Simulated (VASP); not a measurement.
The system is CsH.

```
Cs H
1.0
     0.00000    3.45987    3.45987
     3.45987    0.00000    3.45987
     3.45987    3.45987    0.00000
Cs H
1 1
Direct
  0.00000 0.00000 0.00000
  0.25000 0.25000 0.25000
```

This cell differs from its parent crystal: volume changed by -3%.

Base run:

- Program: VASP 6.6.1
- Functional: PBE
- Potentials or basis: VASP PAW PBE potentials, release 64 (Cs_sv, H)
- Cutoff: 500 eV
- k mesh: 6 × 6 × 6
- Occupations: gaussian, width 0.01 eV
- Spin: no spin polarisation

Its results: band gap on the k mesh 2.86 eV, indirect (least direct gap 2.90 eV); pressure 0.2 GPa.

Task: The run is repeated on the same cell with these changes: functional from PBE to r2SCAN; cutoff from 500 eV to 550 eV. What comes out?

Result: Band gap on the k mesh 3.13 eV, indirect (least direct gap 3.16 eV); pressure 0.2 GPa.

r2SCAN gives the wider gap, since meta-GGAs in the generalised Kohn-Sham scheme recover part of the derivative discontinuity.

Caveats: spin-orbit coupling is left out, which moves the levels of the heavy elements; the PAW data sets were made with another functional, which shifts forces and pressure a little (some runs).

A k mesh can miss the band edges.

Wall times with 2 atoms in the input: PBE single point, 33 s; r2SCAN single point, 3 min. They ran on one MPI rank of Intel Xeon 8259CL. Launch command: `mpirun -np 1 vasp_std > vasp.out`. This isn't a like-for-like benchmark. The hosts were shared with other jobs, which can slow a run.
